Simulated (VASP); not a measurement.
# Ba2LuRuN6 (Fm-3m) in VASP: single point with LDA

Aim: the single point of Ba2LuRuN6 with LDA.

Program: VASP 6.6.1. These are calculated values, not measurements. Logs are shortened: lines on timing, memory, paths and dates and some standing lists are left out, and cuts for length are marked.

### 1 The cell of the first run

It takes space group Fm-3m (No. 225, cubic). The conventional cell has a = 8.357 Å, b = 8.357 Å, c = 8.357 Å, α = 90.00°, β = 90.00°, γ = 90.00°. Within 2.9 Å of Lu (site symmetry m-3m) lie 6 N at 2.20 Å. Within 2.6 Å of N (site symmetry 4mm) lie 1 Ru at 1.98 Å and 1 Lu at 2.20 Å. Ru (site symmetry m-3m) has 6 N at 1.98 Å within 2.6 Å. Within 3.9 Å of Ba (site symmetry -43m) lie 12 N at 2.96 Å and 4 Lu at 3.62 Å and 4 Ru at 3.62 Å.

### 2 Single point, LDA

Input file INCAR:

```
SYSTEM = Ba2LuRuN6
ALGO     = Normal         ! electronic algorithm
EDIFF    = 1E-6           ! SCF threshold, eV
ENCUT    = 600            ! plane-wave cutoff, eV
GGA      = CA             ! functional
GGA_COMPAT= .FALSE.      
ISIF     = 2              ! what is computed and relaxed
ISMEAR   = 0              ! smearing method
LASPH    = .TRUE.         ! aspherical terms in the spheres
LCHARG   = .FALSE.        ! write CHGCAR
LREAL    = .FALSE.        ! projectors in reciprocal space
LWAVE    = .FALSE.        ! write WAVECAR
NBANDS   = 56             ! bands
NELM     = 120            ! most SCF steps
PREC     = Accurate       ! precision mode
SIGMA    = 0.027          ! smearing width, eV
```

Input file KPOINTS:

```
k-points
0
G
  7 7 7
  0 0 0
```

Input file POSCAR:

```
Ba2LuRuN6
1.0
    0.0000000000      4.1785750000      4.1785750000
    4.1785750000      0.0000000000      4.1785750000
    4.1785750000      4.1785750000      0.0000000000
Lu N Ru Ba
1 6 1 2
Direct
    0.0000000000      0.0000000000      0.0000000000
    0.7369000000      0.2631000000      0.2631000000
    0.2631000000      0.7369000000      0.2631000000
    0.2631000000      0.7369000000      0.7369000000
    0.7369000000      0.2631000000      0.7369000000
    0.2631000000      0.2631000000      0.7369000000
    0.7369000000      0.7369000000      0.2631000000
    0.5000000000      0.5000000000      0.5000000000
    0.2500000000      0.2500000000      0.2500000000
    0.7500000000      0.7500000000      0.7500000000
```

Potentials or basis: VASP PAW PBE potentials, release 64 (Lu, N, Ru_pv, Ba_sv).

Command:

```bash
$ cat potpaw_PBE.64/Lu/POTCAR potpaw_PBE.64/N/POTCAR potpaw_PBE.64/Ru_pv/POTCAR potpaw_PBE.64/Ba_sv/POTCAR > POTCAR
$ mpirun -np 1 vasp_std > vasp.out
```

OUTCAR:

```text
SYSTEM = Ba2LuRuN6
   EDIFF = 1E-6
   ENCUT = 600
   GGA = CA
   ISIF = 2
   ISMEAR = 0
   LASPH = .TRUE.
   LREAL = .FALSE.
   NELM = 120
   PREC = Accurate

 ion  position               nearest neighbor table
   1  0.000  0.000  0.000-   2 2.20   3 2.20   4 2.20   5 2.20   6 2.20   7 2.20  10 3.62  10 3.62
                            10 3.62   9 3.62  10 3.62   9 3.62   9 3.62   9 3.62
   2  0.737  0.263  0.263-   8 1.98   1 2.20   9 2.96   9 2.96  10 2.96  10 2.96
   3  0.263  0.737  0.263-   8 1.98   1 2.20   9 2.96   9 2.96  10 2.96  10 2.96
   4  0.263  0.737  0.737-   8 1.98   1 2.20   9 2.96   9 2.96  10 2.96  10 2.96
   5  0.737  0.263  0.737-   8 1.98   1 2.20   9 2.96   9 2.96  10 2.96  10 2.96
   6  0.263  0.263  0.737-   8 1.98   1 2.20   9 2.96   9 2.96  10 2.96  10 2.96
   7  0.737  0.737  0.263-   8 1.98   1 2.20   9 2.96   9 2.96  10 2.96  10 2.96
   8  0.500  0.500  0.500-   2 1.98   3 1.98   4 1.98   5 1.98   6 1.98   7 1.98   9 3.62   9 3.62
                             9 3.62   9 3.62  10 3.62  10 3.62  10 3.62  10 3.62
   9  0.250  0.250  0.250-   2 2.96   3 2.96   6 2.96   4 2.96   5 2.96   6 2.96   3 2.96   4 2.96
                             7 2.96   2 2.96   5 2.96   7 2.96   1 3.62   8 3.62   1 3.62   8 3.62
  10  0.750  0.750  0.750-   3 2.96   4 2.96   6 2.96   2 2.96   5 2.96   6 2.96   2 2.96   3 2.96
                             7 2.96   4 2.96   5 2.96   7 2.96   1 3.62   8 3.62   8 3.62   8 3.62

  LATTYP: Found a face centered cubic cell.
 ALAT       =     8.3571500000

  Lattice vectors:

 A1 = (   0.0000000000,   4.1785750000,   4.1785750000)
 A2 = (   4.1785750000,   0.0000000000,   4.1785750000)
 A3 = (   4.1785750000,   4.1785750000,   0.0000000000)

Analysis of symmetry for initial positions (statically):
=====================================================================
 Subroutine PRICEL returns:
 Original cell was already a primitive cell.

 Routine SETGRP: Setting up the symmetry group for a
 face centered cubic supercell.

 Subroutine GETGRP returns: Found 48 space group operations
 (whereof 48 operations were pure point group operations)
 out of a pool of 48 trial point group operations.

The static configuration has the point symmetry O_h .

Analysis of symmetry for dynamics (positions and initial velocities):
=====================================================================
 Subroutine PRICEL returns:
 Original cell was already a primitive cell.

 Routine SETGRP: Setting up the symmetry group for a
 face centered cubic supercell.

 Subroutine GETGRP returns: Found 48 space group operations
[... 123 lines left out ...]
   TEBEG  =    0.0;   TEEND  =   0.0 temperature during run
   PSTRESS=    0.0 pullay stress
   NELECT =      89.0000    total number of electrons
   NUPDOWN=      -1.0000    fix difference up-down
   EMIN   =  10.00;   EMAX   =-10.00  energy-range for DOS
   EFERMI =   0.00;   METHOD = LEGACY
   ISMEAR =     0;   SIGMA  =   0.03  broadening in eV -4-tet -1-fermi 0-gaus
   EFERMI_NEDOS =   21; number of points for ismear=-14 and -15
   IALGO  =     38    algorithm
   IMIX   =      4    mixing-type and parameters
     AMIX     =   0.40;   BMIX     =  1.00
     AMIX_MAG =   1.60;   BMIX_MAG =  1.00
  volume/ion in A,a.u.               =      14.59        98.47
  Fermi-wavevector in a.u.,A,eV,Ry     =   1.388353  2.623607 26.225565  1.927525
  Thomas-Fermi vector in A             =   2.512487
   LORBIT       =      0    0 simple, 1 ext, 2 COOP (PROOUT), +10 PAW based schemes
   GGA     = CA    functional components
   LHFCALC =     F    Hartree Fock is set to
   AEXX    =    0.0000 exact exchange contribution
   IVDW    =     0    specifies the selected vdW correction
   LEPSILON=     F    determine dielectric tensor
   LRPA    =     F    only Hartree local field effects (RPA)
 non-spin polarized calculation
 Gauss-broadening in eV      SIGMA  =   0.03
  energy-cutoff  :      600.00
  volume of cell :      145.92
 maximum number of plane-waves:      4909
   NGX = 23   NGY = 23   NGZ = 23

 number of electron      89.0000001 magnetization

 Free energy of the ion-electron system (eV)
  ---------------------------------------------------
  ext. energy  EPLUGINS =         0.00000000
  ---------------------------------------------------
  free energy    TOTEN  =       -75.64177193 eV

  energy without entropy =      -75.64000330  energy(sigma->0) =      -75.64088762

 E-fermi :   3.3707     XC(G=0): -11.5442

 val. band max:        3.3518417412   @ k =  -0.1429   0.1429   0.0000
 cond. band min:       3.3763973104   @ k =   0.2857   0.1429   0.0000
 fundamental gap:      0.0245555692
 Fermi energy:         3.3706667758

 k-point     1 :       0.0000    0.0000    0.0000
  band No.  band energies     occupation
      1     -49.9850      2.00000
      2     -40.8671      2.00000
      3     -40.8671      2.00000
      4     -40.8671      2.00000
      5     -22.3068      2.00000
      6     -22.1643      2.00000
[... 1169 lines left out ...]
     55      10.2331      0.00000
     56      10.3452      0.00000

------------------------ aborting loop because EDIFF is reached ----------------------------------------

  FORCE on cell =-STRESS in cart. coord.  units (eV):
  Direction    XX          YY          ZZ          XY          YZ          ZX
  --------------------------------------------------------------------------------------
  -------------------------------------------------------------------------------------
  Total       -4.7529622     -4.7529622     -4.7529622     -0.0000000      0.0000000     -0.0000000
  in kB      -52.1867607    -52.1867607    -52.1867607     -0.0000000      0.0000000     -0.0000000
  external PRESSURE =     -52.1867607 kB  Pullay stress =       0.0000000 kB

 VOLUME and BASIS-vectors are now :
 -----------------------------------------------------------------------------
  energy-cutoff  :      600.00
  volume of cell :      145.92
      direct lattice vectors                 reciprocal lattice vectors
     0.000000000  4.178575000  4.178575000    -0.119658017  0.119658017  0.119658017
     4.178575000  0.000000000  4.178575000     0.119658017 -0.119658017  0.119658017
     4.178575000  4.178575000  0.000000000     0.119658017  0.119658017 -0.119658017

 POSITION                                       TOTAL-FORCE (eV/Angst)
 -----------------------------------------------------------------------------------
      0.00000      0.00000      0.00000        -0.000000     -0.000000      0.000000
      2.19877      4.17858      4.17858         0.916573     -0.000000      0.000000
      4.17858      2.19877      4.17858        -0.000000      0.916573      0.000000
      6.15838      4.17858      4.17858        -0.916573     -0.000000      0.000000
      4.17858      6.15838      4.17858        -0.000000     -0.916573      0.000000
      4.17858      4.17858      2.19877        -0.000000     -0.000000      0.916573
      4.17858      4.17858      6.15838        -0.000000     -0.000000     -0.916573
      4.17858      4.17858      4.17858        -0.000000     -0.000000      0.000000
      2.08929      2.08929      2.08929        -0.000000     -0.000000      0.000000
      6.26786      6.26786      6.26786        -0.000000     -0.000000      0.000000
 -----------------------------------------------------------------------------------
    total drift:                               -0.000000      0.000000     -0.000000

  FREE ENERGIE OF THE ION-ELECTRON SYSTEM (eV)
  ---------------------------------------------------
  free  energy   TOTEN  =       -75.6417719326 eV

  energy  without entropy=      -75.6400033023  energy(sigma->0) =      -75.64088762
```

stdout:

```text
POSCAR found type information on POSCAR LuN RuBa
 POSCAR found :  4 types and      10 ions
 scaLAPACK will be used
 -----------------------------------------------------------------------------
|                                                                             |
|                                                                             |
|     You enforced a specific xc type in the INCAR file but a different       |
|     I HOPE YOU KNOW WHAT YOU ARE DOING!                                     |
|                                                                             |
 -----------------------------------------------------------------------------

 LDA part: xc-table for (Slater(with rela. corr.)+CA(PZ))
 , standard interpolation
 POSCAR, INCAR and KPOINTS ok, starting setup
 FFT: planning ... GRIDC
 FFT: planning ... GRID_SOFT
 FFT: planning ... GRID
 WAVECAR not read
 entering main loop
```

It took 5.8 min on 1 thread of AMD EPYC 7R13 (Zen 3), shared host; peak memory 0.36 GiB.

Results:

* Free energy: -75.6418 eV
* Pressure: -5.2 GPa
* Largest force: 0.917 eV/Å
* Band gap on the k mesh: zero (an odd number of electrons rules out a gap without spin polarisation)

Forces on the atoms (eV/Å):
```
Lu   0.000  0.000  0.000
N    0.917  0.000  0.000
N    0.000  0.917  0.000
N   -0.917  0.000  0.000
N    0.000 -0.917  0.000
N    0.000  0.000  0.917
N    0.000  0.000 -0.917
Ru   0.000  0.000  0.000
Ba   0.000  0.000  0.000
Ba   0.000  0.000  0.000
```

Caveat: the cell stands under tension; the PAW data sets were made with another functional, which shifts forces and pressure a little; spin-orbit coupling is left out, which moves the levels of the heavy elements; an odd number of electrons without spin polarisation forces a metal; a magnetic or distorted state may lie lower.

The gap in the log of VASP goes by the Fermi energy; the results here count the filled bands.